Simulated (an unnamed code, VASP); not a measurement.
ZnSe: VASP beside the unnamed code

The input INCAR:

```
SYSTEM = ZnSe
PREC = Accurate ; ENCUT = 450
EDIFF = 1E-7 ; ISMEAR = 0
SIGMA = 0.02 ; LREAL = .False.
LASPH = .True. ; NELM = 120
ALGO = Normal ; ISIF = 2
LWAVE = .False. ; LCHARG = .False.
GGA = PS ; IBRION = 2
NSW = 60 ; EDIFFG = -0.002
GGA_COMPAT = .False. ; NELMIN = 4
```

Contents of KPOINTS:

```
Automatic mesh
0
Gamma
  8 8 8
  0 0 0
```

File POSCAR:

```
ZnSe
1.0
   -0.0238261769      2.8210430104      2.8448691873
    2.8210430104     -0.0238261769      2.8448691873
    2.7972168334      2.7972168334      0.0000000000
Zn Se
1 1
Direct
   -0.0013413203     -0.0013413203      0.0013413203
    0.2513413203      0.2513413203      0.2486586797
```

Input for the unnamed code:

```yaml
crystal:
  lattice:
    - [-0.0238261769, 2.8210430104, 2.8448691873]
    - [2.8210430104, -0.0238261769, 2.8448691873]
    - [2.7972168334, 2.7972168334, 0.0]
  atoms:
    - { symbol: Zn, position: [-0.0013413203, -0.0013413203, 0.0013413203] }
    - { symbol: Se, position: [0.2513413203, 0.2513413203, 0.2486586797] }
basis:
  ecutwfc: 420
kpoints:
  mp_grid: { grid: [8, 8, 8] }
hamiltonian:
  xc: pbesol
  pseudopotentials: { kind: paw, paw: { folder: soft_1 } }
scf:
  occupations: { method: gaussian, width: 0.02 }
output:
  forces: true
  stress: true
  eigenvalues: true
relax:
  adjacent_minimum: "off"
  f_tol: 0.002
  max_steps: 40
```

Change from the starting cell: strained cell.

Alike in both runs: task relaxation of the atoms; functional PBEsol; k mesh 8 × 8 × 8; occupations gaussian, width 0.02 eV; no spin polarisation.

|  | VASP | unnamed code |
| --- | --- | --- |
| version | VASP 6.6.1 | unnamed code |
| potentials or method | VASP PAW PBE potentials, release 64 (Zn, Se) | scalar-relativistic, plane waves, PAW |
| plane-wave cutoff (eV) | 450 | 420 |
| valence electrons in the cell | 18 | 28 |

```tsv
	VASP	unnamed code	unnamed code less VASP
gap on the k mesh at the Fermi level, each at its own relaxed structure (eV)	1.13	1.12	-0.006
```

VASP's potentials were made for PBE, not for PBEsol, and the unnamed code warns of the same on its side. VASP's potentials hold 18 valence electrons a cell and the unnamed code's 28, so a difference there can come from the potentials and not from the codes. The unnamed code's warnings: stress scf threshold loose.

Time and hardware:

|  | VASP | unnamed code |
| --- | --- | --- |
| wall time | not given | 5.4 s |
| run on | 1 core | 4 threads |
| processor | virtual AMD Turin | AMD EPYC 7R43 (Zen 3) |
| launch command | `mpirun -np 1 vasp_std > vasp.out` | `dft run input.yaml --threads 4 --pin off --max-ram 10240MiB --backend cpu --events-out ev --progress --plain --runs-dir out` |

Each run was timed once on a host shared with other jobs, which can slow it. The unnamed code's time covers its whole relaxation, of 3 steps. The unnamed code was a development build.
